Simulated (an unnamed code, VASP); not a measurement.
# B: VASP beside the unnamed code

```
CELL_PARAMETERS angstrom
0.00000 1.48534 1.48534
1.48534 0.00000 1.48534
1.48534 1.48534 0.00000
ATOMIC_POSITIONS crystal
B 0.00000 0.00000 0.00000
```

Alike in both runs: task relaxation of cell and atoms; functional LDA; k mesh 18 × 18 × 18; occupations fermi-dirac, width 0.1 eV; no spin polarisation.

|  | VASP | unnamed code |
| --- | --- | --- |
| version | VASP 6.6.1 | unnamed code |
| potentials or method | VASP PAW LDA potentials, release 64 (B), cutoff 600 eV | plane waves (420 eV) with PAW, scalar-relativistic |
| valence electrons in the cell | 3 | 3 |

|  | VASP | unnamed code | unnamed code less VASP |
| --- | --- | --- | --- |
| relaxed volume (Å³/atom) | 5.70 | 5.70 | -0.006 |
| relaxed cell length with the largest relative difference (Å) | 2.005 | 2.005 | -0.0007 |

LDA's correlation is that of Perdew and Zunger in VASP and of Perdew and Wang (1992) in the unnamed code.

How long it took:

|  | VASP | unnamed code |
| --- | --- | --- |
| wall time | not given | 2.8 s |
| run on | 1 core | 2 threads |
| processor | Intel Xeon 6975P-C (Granite Rapids) | Arm Neoverse V1 |
| launch command | `mpirun -np 1 vasp_std > vasp.out` | not recorded |

Each time is that of a single run on a host shared with other jobs, which can slow it. The unnamed code's time covers its whole relaxation, of 8 steps. The unnamed code was a development build.
